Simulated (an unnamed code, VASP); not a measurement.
# One calculation of BeSe5, two programs

INCAR

```
ALGO = Normal
EDIFF = 1E-6
EDIFFG = -0.04
ENCUT = 600
GGA = PE
IBRION = 2
ISIF = 3
ISMEAR = 0
LASPH = True
LCHARG = False
LREAL = False
LWAVE = False
NELM = 80
NSW = 90
PREC = Accurate
SIGMA = 0.1
```

The input KPOINTS:

```
k-points
0
Gamma
  3 3 4
```

File POSCAR:

```
BeSe5
1.0
    6.1251657300      0.0000000000      0.0000000000
   -3.0625828700      5.3045491300      0.0000000000
    0.0000000000      0.0000000000      5.5488348700
Be Se
1 5
Direct
    0.0000000000      0.0000000000      0.5000000000
    0.3333333300      0.6666666700      0.5000000000
    0.0000000000      0.6884842500      0.0000000000
    0.6884842500      0.0000000000      0.0000000000
    0.3115157500      0.3115157500      0.0000000000
    0.6666666700      0.3333333300      0.5000000000
```

Input for the unnamed code:

```yaml
crystal:
  lattice:
    - [6.12516573, 0.0, 0.0]
    - [-3.06258287, 5.30454913, 0.0]
    - [0.0, 0.0, 5.54883487]
  atoms:
    - { symbol: Be, position: [0.0, 0.0, 0.5] }
    - { symbol: Se, position: [0.33333333, 0.66666667, 0.5] }
    - { symbol: Se, position: [0.0, 0.68848425, 0.0] }
    - { symbol: Se, position: [0.68848425, 0.0, 0.0] }
    - { symbol: Se, position: [0.31151575, 0.31151575, 0.0] }
    - { symbol: Se, position: [0.66666667, 0.33333333, 0.5] }
basis:
  ecutwfc: 420
kpoints:
  mp_grid: { grid: [3, 3, 4] }
hamiltonian:
  xc: pbe
scf:
  occupations: { method: gaussian, width: 0.1 }
  lower_state_search: "off"
output:
  forces: true
  stress: true
  eigenvalues: true
relax:
  adjacent_minimum: "off"
  f_tol: 0.04
  max_steps: 70
  cell: { stress_tol: 0.4 }
```

Change from the starting cell: species swapped into the La5Mg type (P-62m, No. 189).

Alike in both runs: task relaxation of cell and atoms; functional PBE; k mesh 3 × 3 × 4; occupations gaussian, width 0.1 eV; no spin polarisation.

|  | VASP | unnamed code |
| --- | --- | --- |
| version | VASP 6.6.1 | unnamed code |
| potentials or method | VASP PAW PBE potentials, release 64 (Be, Se), cutoff 600 eV | scalar-relativistic, plane waves, PAW |
| valence electrons in the cell | 32 | 82 |

|  | VASP | unnamed code | unnamed code less VASP |
| --- | --- | --- | --- |
| gap on the k mesh at the Fermi level, each at its own relaxed structure (eV) | none | none | - |
| relaxed volume (Å³/atom) | 20.41 | 20.35 | -0.055 |
| relaxed cell length with the largest relative difference (Å) | 3.417 | 3.440 | +0.0227 |

A gap of «none» marks a metal or a gap that the smearing closes. VASP's potentials hold 32 valence electrons a cell and the unnamed code's 82, so a difference there can come from the potentials and not from the codes.

The k mesh is coarse, so the values compare programs but aren't converged. Noted on VASP's run: the volume moved by over 15 %.

How long it took:

- unnamed code: 69 s of wall time on 1 thread of an Intel Xeon at 2.8 GHz (Skylake/Cascade Lake), started by `dft run input.yaml --threads 1 --pin off --max-ram 2560MiB --backend cpu --events-out ev --progress --plain --runs-dir out`.

Each run was timed once on a shared host, so it is rough. The unnamed code's time covers its whole relaxation, of 13 steps. The unnamed code was a development build. These times show the scale of the cost.
